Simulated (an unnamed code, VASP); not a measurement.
# GaN in VASP and in the unnamed code

```xyz
4
Lattice="3.1518 0.0000 0.0000 -1.5759 2.7295 0.0000 0.0000 0.0000 5.1384" Properties=species:S:1:pos:R:3 pbc="T T T"
Ga    0.0077    1.8424    5.0377
Ga    1.5836    0.9325    2.4685
N    -0.0077    1.7970    2.0276
N     1.5682    0.8872    4.5968
```

Alike in both runs: task single point; functional LDA; k mesh 12 × 12 × 4; occupations gaussian, width 0.05 eV; no spin polarisation.

|  | VASP | unnamed code |
| --- | --- | --- |
| version | VASP 6.6.1 | unnamed code |
| potentials or method | VASP PAW LDA potentials, release 64 (Ga_d, N) | scalar-relativistic, plane waves, PAW |
| plane-wave cutoff (eV) | 600 | 420 |
| valence electrons in the cell | 36 | 36 |

VASP gave:

| Quantity | Value |
| --- | --- |
| gap on the k mesh at the Fermi level (eV) | 1.99 |
| pressure (GPa) | 4.6 |
| traceless stress, the component that is largest in VASP (GPa) | -10.60 |
| rms of the force components (eV/Å) | 0.978 |

Task: Estimate the unnamed code's values.

Result: gap on the k mesh at the Fermi level (eV): 1.98; pressure (GPa): 3.5; traceless stress, the component that is largest in VASP (GPa): -10.03; rms of the force components (eV/Å): 0.961.

LDA's correlation is that of Perdew and Zunger in VASP and of Perdew and Wang (1992) in the unnamed code. Atom by atom the forces differ by 0.018 eV/Å (rms over components).

Cost of the runs:

- unnamed code: 12 s of wall time on 1 thread of an Intel Xeon 6975P-C (Granite Rapids), started by `dft run input.yaml --threads 1 --pin off --max-ram 2560MiB --backend cpu --events-out ev --progress --plain --runs-dir out`.

Each run was timed once on a shared host, so it is rough. A run may also have computed things that aren't shown. The unnamed code was a development build. These times show the scale of the cost.
